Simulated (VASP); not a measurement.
The system is CeO2.

```
Ce O
1.0
     0.00000    2.68115    2.68115
     2.68115    0.00000    2.68115
     2.68115    2.68115    0.00000
Ce O
1 2
Direct
  0.00000 0.00000 0.00000
  0.25000 0.25000 0.25000
  0.75000 0.75000 0.75000
```

Base run:

* Program: VASP 6.6.1
* Functional: PBE
* Potentials or basis: VASP PAW PBE potentials, release 64 (Ce, O)
* Cutoff: 600 eV
* k mesh: 6 × 6 × 6
* Occupations: fermi-dirac, width 0.02 eV
* Spin: collinear spin, ferromagnetic start
* Starting moments: [1.0, 0.0, 0.0] μB
* Hubbard terms: Ce f U = 4.7 eV

Its results: pressure 16.2 GPa.

Question: The run is repeated on the same cell with these changes: moments at the start from [1.0, 0.0, 0.0] to [2.0, 0.0, 0.0]; fixed moment from none to 2 μB. What comes out?

Answer: Pressure 33.9 GPa; site moments Ce +0.92; O +0.41 μB.

Caveats: the magnetic or orbital state may not be the lowest; the cell stands under pressure; the moments typed at the start vanished in this run (at least some runs); the total moment is fixed, so each spin has its own Fermi level and the state may be an excited one (at least some runs).

Time and hardware: of two timed runs behind this (PBE+U single point; inputs of 3 atoms), the shorter needed 40 s of wall time and the longer 77 s, on one MPI rank of Intel Xeon (Emerald Rapids) or Intel Xeon 8481C. Launch command: `mpirun -np 1 vasp_std > vasp.out`. The hosts were shared with other jobs.
